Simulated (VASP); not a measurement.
Input of a VASP 6.6.1 run:

The input INCAR:

```
  PREC = Accurate
  ENCUT = 600
  EDIFF = 1E-7
  ISMEAR = -1
  SIGMA = 0.05
  LREAL = False
  LASPH = True
  NELM = 80
  ALGO = Fast
  ISIF = 3
  LWAVE = False
  LCHARG = False
  GGA = PS
  IBRION = 2
  NSW = 60
  EDIFFG = -0.01
```

File KPOINTS:

```
regular mesh
0
Gamma
  10 10 10
```

Contents of POSCAR:

```
Ag
1.0
    1.4730471633      0.8504641763      7.2046500000
   -1.4730471633      0.8504641763      7.2046500000
    0.0000000000     -1.7009283525      7.2046500000
Ag
3
Direct
    0.2222810000      0.2222810000      0.2222810000
    0.7777190000      0.7777190000      0.7777190000
    0.0000000000      0.0000000000      0.0000000000
```

Potentials or basis: VASP PAW PBE potentials, release 64 (Ag).

Command:

```bash
$ cat potpaw_PBE.64/Ag/POTCAR > POTCAR
$ mpirun -np 1 vasp_std > vasp.out
```

Problem. What does it give for the band gap on the k mesh?

Solution. Zero (an odd number of electrons rules out a gap without spin polarisation).

Problem. Predict the relaxed volume.

Solution. 16.69 Å³/atom.

Problem. Predict the space group after relaxing (to 0.1 Å).

Solution. R-3m (No. 166).

Problem. Predict the relaxed cell.

Solution. a = 7.183 Å, b = 7.183 Å, c = 7.183 Å, α = 23.10°, β = 23.10°, γ = 23.10°.

Final structure:
```cif
data_structure
_symmetry_space_group_name_H-M 'P 1'
_symmetry_Int_Tables_number 1
_cell_length_a 7.1830
_cell_length_b 7.1830
_cell_length_c 7.1830
_cell_angle_alpha 23.096
_cell_angle_beta 23.096
_cell_angle_gamma 23.096
_cell_volume 50.06
loop_
_atom_site_label
_atom_site_type_symbol
_atom_site_fract_x
_atom_site_fract_y
_atom_site_fract_z
_atom_site_occupancy
Ag1 Ag 0.22231 0.22231 0.22231 1
Ag2 Ag 0.77769 0.77769 0.77769 1
Ag3 Ag 0.00000 0.00000 0.00000 1
```

Caveat: the PAW data sets were made with another functional, which shifts forces and pressure a little.

The PBEsol cell relaxation behind this (3 atoms in its input) needed 57 min on one MPI rank of Intel Xeon Platinum 8259CL (Skylake/Cascade Lake). The host was shared with other jobs.
